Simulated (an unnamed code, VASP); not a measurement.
# ZnSb2C: VASP beside the unnamed code

Contents of POSCAR:

```
ZnSb2C
1.0
    3.8870533346      0.0000000000      0.0000000000
    0.0000000000      3.8870533346      0.0000000000
    0.0000000000      0.0000000000     11.5679275267
Zn Sb C
2 4 2
Direct
    0.5000000000      0.0000000000      0.8557296162
    0.0000000000      0.5000000000      0.1442703838
    0.5000000000      0.5000000000      0.0000000000
    0.0000000000      0.0000000000      0.2952199251
    0.5000000000      0.5000000000      0.5000000000
    0.0000000000      0.0000000000      0.7047800749
    0.5000000000      0.0000000000      0.4011801944
    0.0000000000      0.5000000000      0.5988198056
```

Contents of INCAR.step1:

```
PREC = Accurate
ENCUT = 520
ISMEAR = -1
SIGMA = 0.02
LREAL = F
LASPH = T
NELM = 80
NBANDS = 36
GGA = PE
ALGO = Normal
EDIFF = 1E-4
LWAVE = T
LCHARG = F
```

INCAR.step2

```
PREC = Accurate
ENCUT = 520
EDIFF = 1E-6
ISMEAR = -1
SIGMA = 0.02
LREAL = F
LASPH = T
NELM = 80
ALGO = Normal
ISIF = 2
LWAVE = F
LCHARG = F
METAGGA = R2SCAN
LMIXTAU = T
NBANDS = 36
ISTART = 1
```

The input KPOINTS:

```
Automatic mesh
0
Gamma
  6 6 2
```

Input for the unnamed code:

```yaml
crystal:
  lattice:
    - [3.8870533346, 0.0, 0.0]
    - [0.0, 3.8870533346, 0.0]
    - [0.0, 0.0, 11.5679275267]
  atoms:
    - { symbol: Zn, position: [0.5, 0.0, 0.8557296162] }
    - { symbol: Sb, position: [0.5, 0.5, 0.0] }
    - { symbol: Zn, position: [0.0, 0.5, 0.1442703838] }
    - { symbol: Sb, position: [0.0, 0.0, 0.2952199251] }
    - { symbol: C, position: [0.5, 0.0, 0.4011801944] }
    - { symbol: Sb, position: [0.5, 0.5, 0.5] }
    - { symbol: C, position: [0.0, 0.5, 0.5988198056] }
    - { symbol: Sb, position: [0.0, 0.0, 0.7047800749] }
kpoints:
  mp_grid: { grid: [6, 6, 2] }
  band_path:
    path:
      - [0.0, 0.0, 0.0]
      - [0.0, 0.5, 0.0]
      - [0.5, 0.5, 0.0]
      - [0.0, 0.0, 0.5]
      - [0.0, 0.5, 0.5]
      - [0.5, 0.5, 0.5]
      - [0.1, 0.5, 0.5]
      - [0.05, 0.05, 0.0]
    npoints: 1
hamiltonian:
  xc: r2scan
scf:
  occupations: { method: fermi_dirac, width: 0.02 }
  n_extra_bands: 6
output:
  forces: true
  stress: true
  eigenvalues: true
```

Alike in both runs: task single point; functional r2SCAN; k mesh 6 × 6 × 2; occupations fermi-dirac, width 0.02 eV; no spin polarisation.

|  | VASP | unnamed code |
| --- | --- | --- |
| version | VASP 6.6.1 | unnamed code |
| potentials or method | VASP PAW PBE potentials, release 64 (Zn, Sb, C) | plane waves, PAW |
| plane-wave cutoff (eV) | 520 | 500 |
| valence electrons in the cell | 52 | 92 |

```csv
,VASP,unnamed code,unnamed code less VASP
pressure (GPa),0.2,0.0,-0.20
rms of the force components (eV/Å),0.006,0.001,-0.0049
```

VASP's potentials were made for PBE, not for r2SCAN. VASP's potentials hold 52 valence electrons a cell and the unnamed code's 92, so a difference there can come from the potentials and not from the codes.

Spin-orbit coupling is off throughout.

Time and hardware:

|  | VASP | unnamed code |
| --- | --- | --- |
| wall time | not given | 28 s |
| run on | 1 core | 2 threads |
| processor | virtual AMD Turin | Arm Neoverse V1 |
| launch command | `mpirun -np 1 vasp_std > vasp.out` | `dft run input.yaml --threads 2 --pin off --max-ram 3686MiB --backend cpu --events-out ev --progress --plain --runs-dir out` |

Each run was timed once on a shared host, so it is rough. A run may also have computed things that aren't shown. The unnamed code was a development build.
